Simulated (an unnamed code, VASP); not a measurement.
## Two plane-wave programs on Tl2Te

Contents of INCAR:

```
PREC     = Accurate       # precision mode
ENCUT    = 500            # plane-wave cutoff, eV
EDIFF    = 1E-6           # SCF threshold, eV
ISMEAR   = 0              # smearing method
SIGMA    = 0.05           # smearing width, eV
LREAL    = False          # projectors in reciprocal space
LASPH    = True           # aspherical terms in the spheres
NELM     = 120            # most SCF steps
ALGO     = Normal         # electronic algorithm
ISIF     = 2              # what is computed and relaxed
LWAVE    = False          # write WAVECAR
LCHARG   = False          # write CHGCAR
NBANDS   = 23             # bands
GGA_COMPAT= False
```

Contents of KPOINTS:

```
regular mesh
0
Gamma
  4 4 4
```

File POSCAR:

```
Tl2Te
1.0
    0.0000000000      3.7942457576      3.7942457576
    3.7942457576      0.0000000000      3.7942457576
    3.7942457576      3.7942457576      0.0000000000
Te Tl
1 2
Direct
    0.0000000000      0.0000000000      0.0000000000
    0.2500000000      0.2500000000      0.2500000000
    0.7500000000      0.7500000000      0.7500000000
```

Input for the unnamed code:

```yaml
crystal:
  lattice:
    - [0.0, 3.7942457576, 3.7942457576]
    - [3.7942457576, 0.0, 3.7942457576]
    - [3.7942457576, 3.7942457576, 0.0]
  atoms:
    - { symbol: Te, position: [0.0, 0.0, 0.0] }
    - { symbol: Tl, position: [0.25, 0.25, 0.25] }
    - { symbol: Tl, position: [0.75, 0.75, 0.75] }
basis:
  ecutwfc: 420
kpoints:
  mp_grid: { grid: [4, 4, 4] }
hamiltonian:
  xc: lda
scf:
  occupations: { method: gaussian, width: 0.05 }
output:
  forces: true
  stress: true
  eigenvalues: true
```

Alike in both runs: task single point; functional LDA; k mesh 4 × 4 × 4; occupations gaussian, width 0.05 eV; no spin polarisation.

|  | VASP | unnamed code |
| --- | --- | --- |
| version | VASP 6.6.1 | unnamed code |
| potentials or method | VASP PAW LDA potentials, release 64 (Te, Tl_d) | scalar-relativistic, plane waves, PAW |
| plane-wave cutoff (eV) | 500 | 420 |
| valence electrons in the cell | 32 | 42 |

```tsv
	VASP	unnamed code	unnamed code less VASP
gap on the k mesh at the Fermi level (eV)	0.75	0.79	+0.032
least direct gap on the mesh (eV)	1.31	1.29	-0.024
pressure (GPa)	0.0	0.0	-0.04
```

LDA's correlation is that of Perdew and Zunger in VASP and of Perdew and Wang (1992) in the unnamed code. VASP's potentials hold 32 valence electrons a cell and the unnamed code's 42, so a difference there can come from the potentials and not from the codes.

Spin-orbit coupling is off throughout.

Cost of the runs:

|  | unnamed code | VASP |
| --- | --- | --- |
| wall time | 1 s | not given |
| run on | 1 thread | 1 core |
| processor | Intel Xeon Platinum 8559C (Emerald Rapids) | Intel Xeon (Emerald Rapids) |
| launch command | `dft run input.yaml --threads 1 --pin off --max-ram 1228MiB --backend cpu --events-out ev --progress --plain --runs-dir out` | `mpirun -np 1 vasp_std > vasp.out` |

Each run was timed once on a host shared with other jobs, which can slow it. A run may also have computed things that aren't shown. The unnamed code was a development build. These times show the scale of the cost.
